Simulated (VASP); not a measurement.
# MgSiN (P-6m2) in VASP: single point with PBE

Aim: the single point of MgSiN with PBE.

Program: VASP 6.6.1. These are calculated values, not measurements. Logs are shortened: lines on timing, memory, paths and dates and some standing lists are left out, and cuts for length are marked.

## 1. The cell of the first run

Symmetry: P-6m2, No. 187, hexagonal system. The conventional cell has a = 3.388 Å, b = 3.388 Å, c = 3.460 Å, α = 90.00°, β = 90.00°, γ = 120.00°. Mg (site symmetry -6m2) has 3 Si at 1.96 Å and 6 N at 2.61 Å within 2.7 Å. Within 2.7 Å of Si (site symmetry -6m2) lie 3 Mg at 1.96 Å and 6 N at 2.61 Å. Within 3.5 Å of N (site symmetry -6m2) lie 6 Si at 2.61 Å and 6 Mg at 2.61 Å and 8 N at 3.39 to 3.46 Å.

The cell was generated, and may not be a known phase.

## 2. Single point, PBE, collinear spin, ferromagnetic start

INCAR

```
PREC = Accurate
ENCUT = 600
EDIFF = 1E-6
ISMEAR = 0
SIGMA = 0.1
LREAL = False
LASPH = True
NELM = 200
ALGO = Normal
ISIF = 2
LWAVE = False
LCHARG = False
ISPIN = 2
MAGMOM = 0 0 1
LORBIT = 11
GGA = PE
NBANDS = 16
GGA_COMPAT = False
```

KPOINTS

```
Automatic mesh
0
Gamma
  6 6 6
```

POSCAR

```
MgSiN
1.0
    3.3878193700      0.0000000000      0.0000000000
   -1.6939096900      2.9339376400      0.0000000000
    0.0000000000      0.0000000000      3.4595881400
Mg Si N
1 1 1
Direct
    0.0000000000      0.0000000000      0.0000000000
    0.3333333300      0.6666666700      0.0000000000
    0.6666666700      0.3333333300      0.5000000000
```

Potentials or basis: VASP PAW PBE potentials, release 64 (Mg, Si, N).

Run with:

```console
$ cat potpaw_PBE.64/Mg/POTCAR potpaw_PBE.64/Si/POTCAR potpaw_PBE.64/N/POTCAR > POTCAR
$ mpirun -np 1 vasp_std > vasp.out
```

OUTCAR:

```text
PREC = Accurate
   ENCUT = 600
   EDIFF = 1E-6
   ISMEAR = 0
   LREAL = False
   LASPH = True
   NELM = 200
   ISIF = 2
   ISPIN = 2
   LORBIT = 11
   GGA = PE

 ion  position               nearest neighbor table
   1  0.000  0.000  0.000-   2 1.96   2 1.96   2 1.96   3 2.61   3 2.61   3 2.61   3 2.61   3 2.61
                             3 2.61
   2  0.333  0.667  0.000-   1 1.96   1 1.96   1 1.96
   3  0.667  0.333  0.500-   1 2.61   1 2.61   1 2.61   1 2.61   1 2.61   1 2.61

  LATTYP: Found a hexagonal cell.
 ALAT       =     3.3878193700
 C/A-ratio  =     1.0211843555

  Lattice vectors:

 A1 = (   3.3878193700,   0.0000000000,   0.0000000000)
 A2 = (  -1.6939096900,   2.9339376400,   0.0000000000)
 A3 = (   0.0000000000,   0.0000000000,   3.4595881400)

Analysis of symmetry for initial positions (statically):
=====================================================================
 Subroutine PRICEL returns:
 Original cell was already a primitive cell.

 Routine SETGRP: Setting up the symmetry group for a
 hexagonal supercell.

 Subroutine GETGRP returns: Found 12 space group operations
 (whereof 12 operations were pure point group operations)
 out of a pool of 24 trial point group operations.

The static configuration has the point symmetry D_3h.

Analysis of symmetry for dynamics (positions and initial velocities):
=====================================================================
 Subroutine PRICEL returns:
 Original cell was already a primitive cell.

 Routine SETGRP: Setting up the symmetry group for a
 hexagonal supercell.

 Subroutine GETGRP returns: Found 12 space group operations
 (whereof 12 operations were pure point group operations)
 out of a pool of 24 trial point group operations.

The dynamic configuration has the point symmetry D_3h.

Analysis of structural, dynamic, and magnetic symmetry:
=====================================================================
 Subroutine PRICEL returns:
 Original cell was already a primitive cell.

 Routine SETGRP: Setting up the symmetry group for a
 hexagonal supercell.

 Subroutine GETGRP returns: Found 12 space group operations
 (whereof 12 operations were pure point group operations)
 out of a pool of 24 trial point group operations.

The overall configuration has the point symmetry D_3h.

 Subroutine INISYM returns: Found 12 space group operations
 (whereof 12 operations are pure point group operations),
 and found     1 'primitive' translations
[... 123 lines left out ...]
   LHFCALC =     F    Hartree Fock is set to
   AEXX    =    0.0000 exact exchange contribution
   IVDW    =     0    specifies the selected vdW correction
   LEPSILON=     F    determine dielectric tensor
   LRPA    =     F    only Hartree local field effects (RPA)
 spin polarized calculation
 Gauss-broadening in eV      SIGMA  =   0.10
  energy-cutoff  :      600.00
  volume of cell :       34.39
 maximum number of plane-waves:      1162
 NGX is ok and might be reduce to    28

 number of electron      11.0000000 magnetization       0.0003401

 number of electron      11.0000000 magnetization      -0.0004875

 Free energy of the ion-electron system (eV)
  ---------------------------------------------------
  ext. energy  EPLUGINS =         0.00000000
  ---------------------------------------------------
  free energy    TOTEN  =        -5.46359116 eV

  energy without entropy =       -5.45571580  energy(sigma->0) =       -5.45965348

 E-fermi :   7.5326     XC(G=0): -11.0550

 val. band max:        7.5136977640   @ k =   0.1667   0.1667   0.1667
 cond. band min:       7.5853402984   @ k =   0.5000   0.0000   0.0000
 fundamental gap:      0.0716425344
 Fermi energy:         7.5326453608

 spin component 1

 k-point     1 :       0.0000    0.0000    0.0000
  band No.  band energies     occupation
      1      -8.0831      1.00000
      2       0.2042      1.00000
      3       3.5286      1.00000
      4       5.3006      1.00000
      5       5.3006      1.00000
      6       8.9219      0.00000
[... 435 lines left out ...]
      5       5.4721      1.00000
      6       7.7175      0.00448
[... 8 lines left out ...]
     15      24.5023      0.00000
     16      25.3939      0.00000

 [... further k-points ...]

 spin component 2

 k-point     1 :       0.0000    0.0000    0.0000
  band No.  band energies     occupation
      1      -8.0833      1.00000
      2       0.2040      1.00000
      3       3.5283      1.00000
      4       5.3004      1.00000
      5       5.3004      1.00000
      6       8.9215      0.00000
[... 435 lines left out ...]
      5       5.4720      1.00000
      6       7.7171      0.00455
[... 8 lines left out ...]
     15      24.5021      0.00000
     16      25.3937      0.00000

 [... further k-points ...]

------------------------ aborting loop because EDIFF is reached ----------------------------------------

  FORCE on cell =-STRESS in cart. coord.  units (eV):
  Direction    XX          YY          ZZ          XY          YZ          ZX
  --------------------------------------------------------------------------------------
  -------------------------------------------------------------------------------------
  Total       24.1794631     24.1794632     -4.1646974     -0.0000000      0.0000000      0.0000000
  in kB     1126.5791536   1126.5791552   -194.0432351     -0.0000019      0.0000000      0.0000000
  external PRESSURE =     686.3716913 kB  Pullay stress =       0.0000000 kB

 VOLUME and BASIS-vectors are now :
 -----------------------------------------------------------------------------
  energy-cutoff  :      600.00
  volume of cell :       34.39
      direct lattice vectors                 reciprocal lattice vectors
     3.387819370  0.000000000  0.000000000     0.295175123  0.170419437  0.000000000
    -1.693909690  2.933937640  0.000000000     0.000000000  0.340838873  0.000000000
     0.000000000  0.000000000  3.459588140     0.000000000  0.000000000  0.289051748

 POSITION                                       TOTAL-FORCE (eV/Angst)
 -----------------------------------------------------------------------------------
      0.00000      0.00000      0.00000        -0.000000     -0.000000      0.000000
     -0.00000      1.95596      0.00000         0.000000     -0.000000      0.000000
      1.69391      0.97798      1.72979         0.000000      0.000000      0.000000
 -----------------------------------------------------------------------------------
    total drift:                               -0.000012      0.000007      0.000000

  FREE ENERGIE OF THE ION-ELECTRON SYSTEM (eV)
  ---------------------------------------------------
  free  energy   TOTEN  =        -5.4635911586 eV

  energy  without entropy=       -5.4557157982  energy(sigma->0) =       -5.45965348

 total charge

# of ion       s       p       d       tot
------------------------------------------
    1        0.359   0.320   0.108   0.787
    2        1.026   0.881   0.000   1.907
    3        1.330   2.100   0.000   3.430
--------------------------------------------------
tot          2.715   3.300   0.108   6.124

 magnetization (x)

# of ion       s       p       d       tot
------------------------------------------
    1       -0.000  -0.000  -0.000  -0.000
    2       -0.000  -0.000   0.000  -0.000
    3       -0.000   0.000   0.000  -0.000
--------------------------------------------------
tot         -0.000  -0.000  -0.000  -0.000
```

OSZICAR:

```text
N       E                     dE             d eps       ncg     rms          rms(c)
DAV:   1     0.328799956801E+02    0.32880E+02   -0.52958E+03  1832   0.641E+02
DAV:   2    -0.415551242128E+01   -0.37036E+02   -0.34584E+02  2416   0.131E+02
DAV:   3    -0.577286246812E+01   -0.16174E+01   -0.16130E+01  2200   0.251E+01
DAV:   4    -0.577957692235E+01   -0.67145E-02   -0.67141E-02  2360   0.183E+00
DAV:   5    -0.577961935188E+01   -0.42430E-04   -0.42430E-04  2264   0.144E-01    0.521E+00
DAV:   6    -0.567453068609E+01    0.10509E+00   -0.49693E+00  2400   0.759E+00    0.356E+00
DAV:   7    -0.549977006778E+01    0.17476E+00   -0.12608E+00  2184   0.384E+00    0.160E+00
DAV:   8    -0.546362485511E+01    0.36145E-01   -0.11333E-01  2352   0.154E+00    0.506E-01
DAV:   9    -0.546324778322E+01    0.37707E-03   -0.49340E-03  2320   0.451E-01    0.193E-01
DAV:  10    -0.546352256331E+01   -0.27478E-03   -0.64074E-04  2224   0.139E-01    0.860E-02
DAV:  11    -0.546358101237E+01   -0.58449E-04   -0.17923E-04  2184   0.650E-02    0.283E-02
DAV:  12    -0.546359022820E+01   -0.92158E-05   -0.19657E-05  2288   0.236E-02    0.156E-02
DAV:  13    -0.546359115861E+01   -0.93041E-06   -0.41253E-06  2104   0.848E-03
   1 F= -.54635912E+01 E0= -.54596535E+01  d E =-.787536E-02  mag=    -0.0001
```

stdout:

```text
POSCAR found type information on POSCAR MgSiN
 POSCAR found :  3 types and       3 ions
 scaLAPACK will be used
 LDA part: xc-table for (Slater+PW92), standard interpolation
 POSCAR, INCAR and KPOINTS ok, starting setup
 FFT: planning ... GRIDC
 FFT: planning ... GRID_SOFT
 FFT: planning ... GRID
 WAVECAR not read
 entering main loop
```

Run time: 32 s. Hardware: 1 thread of Intel Xeon 8481C, shared host; peak memory 0.19 GiB.

Results:

* Free energy: -5.4636 eV
* Pressure: 68.6 GPa
* Net moment: 0.00 μB per cell
* Valence electrons inside the program's atomic spheres: Mg 0.79; Si 1.91; N 3.43

Stress tensor (GPa, compression positive):
```
112.66   0.00   0.00
  0.00 112.66   0.00
  0.00   0.00 -19.40
```

Levels at points of the mesh, in eV from the Fermi level:
Spin up:
```
           k point  band 2  band 3  band 4  band 5  band 6  band 7  band 8  band 9
(0.00, 0.00, 0.00)   -7.33   -4.00   -2.23   -2.23    1.39    1.39    4.13    4.62
(0.50, 0.00, 0.00)   -9.32   -3.70   -3.58   -2.58    0.05    1.91    2.69    3.58
(0.00, 0.00, 0.50)  -11.09   -1.41   -1.41   -0.47    0.49    1.27    1.27    6.33
(0.50, 0.00, 0.50)   -8.01   -6.27   -5.72   -2.25   -0.07    1.09    1.94    6.41
```
Spin down:
| k point | band 3 | band 4 | band 5 | band 6 | band 7 | band 8 |
| --- | --- | --- | --- | --- | --- | --- |
| (0.00, 0.00, 0.00) | -4.00 | -2.23 | -2.23 | 1.39 | 1.39 | 4.13 |
| (0.50, 0.00, 0.00) | -3.70 | -3.58 | -2.58 | 0.05 | 1.91 | 2.69 |
| (0.00, 0.00, 0.50) | -1.41 | -1.41 | -0.47 | 0.49 | 1.27 | 1.27 |
| (0.50, 0.00, 0.50) | -6.27 | -5.72 | -2.25 | -0.07 | 1.09 | 1.94 |

Caveat: the stress differs along the axes, from -19 to 113 GPa.
